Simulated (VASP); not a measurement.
# GaN in VASP: single point with PBEsol

Aim: the single point of GaN with PBEsol.

All numbers are computed with VASP 6.6.1; they aren't measurements. Logs are shortened: lines on timing, memory, paths and dates and some standing lists are left out, and cuts for length are marked.

## (1) The cell of the first run

The cell holds a slab with vacuum, 12 atoms: a = 3.183 Å, b = 3.183 Å, c = 28.603 Å, α = 90.00°, β = 90.00°, γ = 120.00°.

## (2) Single point, PBEsol

Contents of INCAR:

```
PREC     = Accurate       # precision mode
ENCUT    = 640            # plane-wave cutoff, eV
EDIFF    = 1E-6           # SCF threshold, eV
ISMEAR   = 0              # smearing method
SIGMA    = 0.05           # smearing width, eV
LREAL    = F              # projectors in reciprocal space
LASPH    = T              # aspherical terms in the spheres
NELM     = 300            # most SCF steps
ALGO     = Normal         # electronic algorithm
ISIF     = 2              # what is computed and relaxed
LWAVE    = F              # write WAVECAR
LCHARG   = F              # write CHGCAR
LDIPOL   = T            
IDIPOL   = 3            
DIPOL    = 0.5 0.5 0.500
GGA      = PS             # functional
EFIELD   = -1.5         
NBANDS   = 66             # bands
GGA_COMPAT= F            
NELMDL   = -8           
AMIX     = 0.1          
BMIX     = 1E-4         
AMIX_MAG = 0.4          
BMIX_MAG = 1E-4         
KPAR     = 4
```

Contents of KPOINTS:

```
regular mesh
0
Gamma
  9 9 1
```

Contents of POSCAR:

```
GaN
1.0
    3.1825784921      0.0000000000      0.0000000000
   -1.5912892461      2.7561938237      0.0000000000
    0.0000000000      0.0000000000     28.6033856423
N Ga
6 6
Direct
    0.3333333333      0.6666666667      0.2622067224
    0.6666666667      0.3333333333      0.3528502941
    0.3333333333      0.6666666667      0.4434938658
    0.6666666667      0.3333333333      0.5341374375
    0.3333333333      0.6666666667      0.6247810091
    0.6666666667      0.3333333333      0.7154245808
    0.6666666667      0.3333333333      0.2845754192
    0.3333333333      0.6666666667      0.3752189909
    0.6666666667      0.3333333333      0.4658625625
    0.3333333333      0.6666666667      0.5565061342
    0.6666666667      0.3333333333      0.6471497059
    0.3333333333      0.6666666667      0.7377932776
```

Potentials or basis: VASP PAW PBE potentials, release 64 (N, Ga_d).

Started as:

```
$ cat potpaw_PBE.64/N/POTCAR potpaw_PBE.64/Ga_d/POTCAR > POTCAR
$ mpirun -np 4 vasp_std > vasp.out
```

OUTCAR:

```text
PREC = Accurate
   ENCUT = 640
   EDIFF = 1E-6
   ISMEAR = 0
   LREAL = F
   LASPH = T
   NELM = 300
   ISIF = 2
   GGA = PS
   NELMDL = -8
   AMIX = 0.1
   AMIX_MAG = 0.4

 ion  position               nearest neighbor table
   1  0.333  0.667  0.262-   7 1.95   7 1.95   7 1.95
   2  0.667  0.333  0.353-   8 1.95   8 1.95   8 1.95   7 1.95
   3  0.333  0.667  0.443-   9 1.95   9 1.95   9 1.95   8 1.95
   4  0.667  0.333  0.534-  10 1.95  10 1.95  10 1.95   9 1.95
   5  0.333  0.667  0.625-  11 1.95  11 1.95  11 1.95  10 1.95
   6  0.667  0.333  0.715-  12 1.95  12 1.95  12 1.95  11 1.95
   7  0.667  0.333  0.285-   1 1.95   1 1.95   1 1.95   2 1.95
   8  0.333  0.667  0.375-   2 1.95   2 1.95   2 1.95   3 1.95
   9  0.667  0.333  0.466-   3 1.95   3 1.95   3 1.95   4 1.95
  10  0.333  0.667  0.557-   4 1.95   4 1.95   4 1.95   5 1.95
  11  0.667  0.333  0.647-   5 1.95   5 1.95   5 1.95   6 1.95
  12  0.333  0.667  0.738-   6 1.95   6 1.95   6 1.95

  LATTYP: Found a hexagonal cell.
 ALAT       =     3.1825784921
 C/A-ratio  =     8.9874878855

  Lattice vectors:

 A1 = (   3.1825784921,   0.0000000000,   0.0000000000)
 A2 = (  -1.5912892461,   2.7561938237,   0.0000000000)
 A3 = (   0.0000000000,   0.0000000000,  28.6033856423)

Analysis of symmetry for initial positions (statically):
=====================================================================
 Subroutine PRICEL returns:
 Original cell was already a primitive cell.

 Routine SETGRP: Setting up the symmetry group for a
 hexagonal supercell.

 Subroutine GETGRP returns: Found  6 space group operations
 (whereof  6 operations were pure point group operations)
 out of a pool of 24 trial point group operations.

The static configuration has the point symmetry C_3v.

Analysis of symmetry for dynamics (positions and initial velocities):
=====================================================================
 An external electric field (EFIELD) may reduce the allowed symmetry operations
 Subroutine PRICEL returns:
 Original cell was already a primitive cell.

 Routine SETGRP: Setting up the symmetry group for a
 hexagonal supercell.

 Subroutine GETGRP returns: Found  6 space group operations
 (whereof  6 operations were pure point group operations)
 out of a pool of 24 trial point group operations.

The dynamic configuration has the point symmetry C_3v.

 Subroutine INISYM returns: Found  6 space group operations
 (whereof  6 operations are pure point group operations),
 and found     1 'primitive' translations

----------------------------------------------------------------------------------------

                                     Primitive cell

  volume of cell :     250.9033

  direct lattice vectors                    reciprocal lattice vectors
     3.182578492  0.000000000  0.000000000     0.314210632  0.181409593  0.000000000
    -1.591289246  2.756193824  0.000000000     0.000000000  0.362819186  0.000000000
     0.000000000  0.000000000 28.603385642     0.000000000  0.000000000  0.034960896

  length of vectors
     3.182578492  3.182578492 28.603385642     0.362819186  0.362819186  0.034960896

  position of ions in fractional coordinates (direct lattice)
     0.333333333  0.666666667  0.262206722
     0.666666667  0.333333333  0.352850294
     0.333333333  0.666666667  0.443493866
     0.666666667  0.333333333  0.534137438
     0.333333333  0.666666667  0.624781009
     0.666666667  0.333333333  0.715424581
     0.666666667  0.333333333  0.284575419
     0.333333333  0.666666667  0.375218991
     0.666666667  0.333333333  0.465862563
     0.333333333  0.666666667  0.556506134
     0.666666667  0.333333333  0.647149706
     0.333333333  0.666666667  0.737793278

  ion indices of the primitive-cell ions
   primitive index   ion index
                 1           1
                 2           2
                 3           3
                 4           4
                 5           5
                 6           6
                 7           7
                 8           8
                 9           9
                10          10
                11          11
                12          12

----------------------------------------------------------------------------------------

 KPOINTS: regular mesh

Automatic generation of k-mesh.
 Grid dimensions read from file:
 generate k-points for:    9    9    1

 Generating k-lattice:

  Cartesian coordinates                     Fractional coordinates (reciprocal lattice)
     0.034912292  0.020156621  0.000000000     0.111111111 -0.000000000  0.000000000
     0.000000000  0.040313243  0.000000000     0.000000000  0.111111111  0.000000000
     0.000000000  0.000000000  0.034960896     0.000000000  0.000000000  1.000000000

  Length of vectors
     0.040313243  0.040313243  0.034960896

  Shift w.r.t. Gamma in fractional coordinates (k-lattice)
     0.000000000  0.000000000  0.000000000

 Subroutine IBZKPT returns following result:
 ===========================================

 Found     12 irreducible k-points:

 Following reciprocal coordinates:
            Coordinates               Weight
  0.000000  0.000000  0.000000      1.000000
  0.111111  0.000000  0.000000      6.000000
  0.222222  0.000000  0.000000      6.000000
  0.333333 -0.000000  0.000000      6.000000
  0.444444  0.000000  0.000000      6.000000
  0.111111  0.111111  0.000000      6.000000
  0.222222  0.111111  0.000000     12.000000
  0.333333  0.111111  0.000000     12.000000
  0.444444  0.111111  0.000000      6.000000
  0.222222  0.222222  0.000000      6.000000
  0.333333  0.222222  0.000000     12.000000
  0.333333  0.333333  0.000000      2.000000
   k-points           NKPTS =     12   k-points in BZ     NKDIM =     12   number of bands    NBANDS=     66
   number of dos      NEDOS =    301   number of ions     NIONS =     12
   total plane-waves  NPLWV = 188160
   dimension x,y,z NGX =    28 NGY =   28 NGZ =  240
   dimension x,y,z NGXF=    56 NGYF=   56 NGZF=  480
   ions per type =               6   6
   NGX,Y,Z   is equivalent  to a cutoff of  14.63, 14.63, 13.95 a.u.
   NGXF,Y,Z  is equivalent  to a cutoff of  29.25, 29.25, 27.90 a.u.
 SYSTEM =  unknown system
   PREC   = accura    normal or accurate (medium, high low for compatibility)
   ISTART =      0    job   : 0-new  1-cont  2-samecut
   ICHARG =      2    charge: 1-file 2-atom 10-const
   ISPIN  =      1    spin polarized calculation?
   LNONCOLLINEAR =      F non collinear calculations
   LSORBIT =      F    spin-orbit coupling
   LASPH  =      T    aspherical Exc in radial PAW
   ENCUT  =  640.0 eV  47.04 Ry    6.86 a.u.   6.56  6.56 59.00*2*pi/ulx,y,z
   NELM   =    300;   NELMIN=  2; NELMDL= -8     # of ELM steps
   EDIFF  = 0.1E-05   stopping-criterion for ELM
   LREAL  =      F    real-space projection
   EDIFFG = 0.1E-04   stopping-criterion for IOM
   NSW    =      0    number of steps for IOM
   IBRION =     -1    ionic relax: 0-MD 1-quasi-New 2-CG
   NFREE  =      0    steps in history (QN), initial steepest desc. (CG)
   ISIF   =      2    stress and relaxation
   ISYM   =      2    0-nonsym 1-usesym 2-fastsym
   POTIM  = 0.5000    time-step for ionic-motion
   TEBEG  =    0.0;   TEEND  =   0.0 temperature during run
   PSTRESS=    0.0 pullay stress
   NELECT =     108.0000    total number of electrons
   NUPDOWN=      -1.0000    fix difference up-down
   EMIN   =  10.00;   EMAX   =-10.00  energy-range for DOS
   EFERMI =   0.00;   METHOD = LEGACY
   ISMEAR =     0;   SIGMA  =   0.05  broadening in eV -4-tet -1-fermi 0-gaus
   EFERMI_NEDOS =   21; number of points for ismear=-14 and -15
   IALGO  =     38    algorithm
   IMIX   =      4    mixing-type and parameters
     AMIX     =   0.10;   BMIX     =  0.00
     AMIX_MAG =   0.40;   BMIX_MAG =  0.00
  volume/ion in A,a.u.               =      20.91       141.10
  Fermi-wavevector in a.u.,A,eV,Ry     =   1.236082  2.335856 20.788327  1.527899
  Thomas-Fermi vector in A             =   2.370705
   LORBIT       =      0    0 simple, 1 ext, 2 COOP (PROOUT), +10 PAW based schemes
   GGA     = PS    functional components
   LHFCALC =     F    Hartree Fock is set to
   AEXX    =    0.0000 exact exchange contribution
   IVDW    =     0    specifies the selected vdW correction
   LEPSILON=     F    determine dielectric tensor
   LRPA    =     F    only Hartree local field effects (RPA)
 non-spin polarized calculation
 Gauss-broadening in eV      SIGMA  =   0.05
  energy-cutoff  :      640.00
  volume of cell :      250.90
 maximum number of plane-waves:      9323
 NGX is ok and might be reduce to    28

 dipolmoment           0.000000      0.000000    -16.471482 electrons x Angstroem

 number of electron     108.0000006 magnetization

 dipolmoment           0.000000      0.000000     -1.354525 electrons x Angstroem

 Free energy of the ion-electron system (eV)
  ---------------------------------------------------
  ext. energy  EPLUGINS =         0.00000000
  ---------------------------------------------------
  free energy    TOTEN  =       -76.26414946 eV

  energy without entropy =      -76.24412485  energy(sigma->0) =      -76.25413715

 E-fermi :   0.9567     XC(G=0):  -7.0890

 val. band max:        0.9545470435   @ k =   0.1111   0.1111   0.0000
 cond. band min:       0.9653214211   @ k =   0.3333   0.3333   0.0000
 fundamental gap:      0.0107743776
 Fermi energy:         0.9567234830

 k-point     1 :       0.0000    0.0000    0.0000
  band No.  band energies     occupation
      1     -16.8696      2.00000
      2     -16.2445      2.00000
      3     -15.7162      2.00000
      4     -15.1926      2.00000
      5     -14.8493      2.00000
      6     -14.8493      2.00000
[... 58 lines left out ...]
     65       7.9726      0.00000
     66       8.4937      0.00000

 k-point     2 :       0.1111    0.0000    0.0000
  band No.  band energies     occupation
      1     -16.7758      2.00000
      2     -16.1649      2.00000
      3     -15.6358      2.00000
      4     -15.1154      2.00000
      5     -14.8543      2.00000
      6     -14.8330      2.00000
[... 58 lines left out ...]
     65       7.6965      0.00000
     66       8.1889      0.00000

 k-point     3 :       0.2222    0.0000    0.0000
  band No.  band energies     occupation
      1     -16.5633      2.00000
      2     -15.9800      2.00000
      3     -15.4478      2.00000
      4     -14.9346      2.00000
      5     -14.8389      2.00000
      6     -14.8005      2.00000
[... 610 lines left out ...]
     65       7.7038      0.00000
     66       8.1732      0.00000

 k-point    12 :       0.3333    0.3333    0.0000
  band No.  band energies     occupation
      1     -16.2489      2.00000
      2     -15.6698      2.00000
      3     -15.1332      2.00000
      4     -14.8210      2.00000
      5     -14.7310      2.00000
      6     -14.6891      2.00000
[... 58 lines left out ...]
     65       8.2404      0.00000
     66       8.2641      0.00000

------------------------ aborting loop because EDIFF is reached ----------------------------------------

 vacuum level on the upper side and lower side of the slab       (xc-potential included)         7.082        -7.741

  FORCE on cell =-STRESS in cart. coord.  units (eV):
  Direction    XX          YY          ZZ          XY          YZ          ZX
  --------------------------------------------------------------------------------------
  -------------------------------------------------------------------------------------
  Total       -1.0466157     -1.0466157      0.7644898      0.0000000      0.0000000     -0.0000000
  in kB       -6.6833085     -6.6833085      4.8817548      0.0000000      0.0000000     -0.0000000
  external PRESSURE =      -2.8282874 kB  Pullay stress =       0.0000000 kB

 VOLUME and BASIS-vectors are now :
 -----------------------------------------------------------------------------
  energy-cutoff  :      640.00
  volume of cell :      250.90
      direct lattice vectors                 reciprocal lattice vectors
     3.182578492  0.000000000  0.000000000     0.314210632  0.181409593  0.000000000
    -1.591289246  2.756193824  0.000000000     0.000000000  0.362819186  0.000000000
     0.000000000  0.000000000 28.603385642     0.000000000  0.000000000  0.034960896

 POSITION                                       TOTAL-FORCE (eV/Angst)
 -----------------------------------------------------------------------------------
     -0.00000      1.83746      7.50000         0.000000     -0.000000      1.201721
      1.59129      0.91873     10.09271         0.000000     -0.000000      0.863418
     -0.00000      1.83746     12.68543         0.000000     -0.000000      0.560846
      1.59129      0.91873     15.27814         0.000000     -0.000000      0.542102
     -0.00000      1.83746     17.87085         0.000000     -0.000000      0.499998
      1.59129      0.91873     20.46357         0.000000     -0.000000      0.603128
      1.59129      0.91873      8.13982         0.000000     -0.000000     -1.698930
     -0.00000      1.83746     10.73253         0.000000     -0.000000     -0.665724
      1.59129      0.91873     13.32525        -0.000000      0.000000     -0.546954
     -0.00000      1.83746     15.91796        -0.000000      0.000000     -0.558636
      1.59129      0.91873     18.51067        -0.000000      0.000000     -0.791699
     -0.00000      1.83746     21.10339         0.000000     -0.000000     -0.009270
 -----------------------------------------------------------------------------------
    total drift:                               -0.000002      0.000000     -0.006229

  FREE ENERGIE OF THE ION-ELECTRON SYSTEM (eV)
  ---------------------------------------------------
  free  energy   TOTEN  =       -76.2641494577 eV

  energy  without entropy=      -76.2441248504  energy(sigma->0) =      -76.25413715

 vacuum level on the upper side and lower side of the slab        13.127        -1.188
```

Run time: 26 min. Hardware: 4 MPI ranks of Intel Xeon 6975P-C (Granite Rapids), shared host; peak memory 0.52 GiB.

Results:

```yaml
Free_energy: -76.2641 eV
Largest_force: 1.699 eV/Å
Band_gap_on_the_k_mesh: zero (bands 54 and 55 overlap by 0.54 eV)
```

Forces in eV/Å, atoms in the order of the input:
```
N    0.000  0.000  1.202
N    0.000  0.000  0.863
N    0.000  0.000  0.561
N    0.000  0.000  0.542
N    0.000  0.000  0.500
N    0.000  0.000  0.603
Ga   0.000  0.000 -1.699
Ga   0.000  0.000 -0.666
Ga   0.000  0.000 -0.547
Ga   0.000  0.000 -0.559
Ga   0.000  0.000 -0.792
Ga   0.000  0.000 -0.009
```

Caveat: the PAW data sets were made with another functional, which shifts forces and pressure a little.
